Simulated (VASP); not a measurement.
Set up this calculation in VASP 6.6.1, as the native input.

* Task: single point
* Functional: PBEsol
* Dispersion: D3(BJ)
* Potentials or basis: VASP PAW PBE potentials, release 64 (W_sv, Se)
* Cutoff: 500 eV
* k mesh: 6 × 6 × 1
* Occupations: gaussian, width 0.1 eV
* Spin: no spin polarisation
* Dipole correction: no
* Further INCAR settings: ALGO = Normal; EDIFF = 1e-06; NBANDS = 20

The structure of WSe2 lies in POSCAR:

```
WSe2
1.0
    3.3179375931      0.0000000000      0.0000000000
   -1.6589687966      2.8734182438      0.0000000000
    0.0000000000      0.0000000000     16.6581424200
W Se
1 2
Direct
    0.0000000000      0.0000000000      0.0000000000
    0.3333333300      0.6666666700      0.0997865200
    0.3333333300      0.6666666700      0.9002134800
```

The input as run:

INCAR

```
ALGO = Normal ; EDIFF = 1E-6
ENCUT = 500 ; GGA = PS
GGA_COMPAT = False ; ISIF = 2
ISMEAR = 0 ; IVDW = 12
LASPH = True ; LCHARG = True
LELF = True ; LREAL = False
LVHAR = True ; LWAVE = False
NBANDS = 20 ; NELM = 120
PREC = Accurate ; SIGMA = 0.1
```

KPOINTS

```
k-points
0
Gamma
  6 6 1
```

Potentials or basis: VASP PAW PBE potentials, release 64 (W_sv, Se).

Command:

```sh
$ cat potpaw_PBE.64/W_sv/POTCAR potpaw_PBE.64/Se/POTCAR > POTCAR
$ mpirun -np 1 vasp_std > vasp.out
```

Results of the run:

The largest force is 0.129 eV/Å. The band gap on the k mesh is 1.51 eV and the dispersion energy per atom is -0.280 eV.

Caveat: there is no dipole correction, which matters where the two faces differ; the PAW data sets were made with another functional, which shifts forces and pressure a little; spin-orbit coupling is left out, which moves the levels of the heavy elements.

It took 43 s on 1 thread of Intel Xeon 8259CL, with other jobs on the host, peak memory 0.25 GiB.
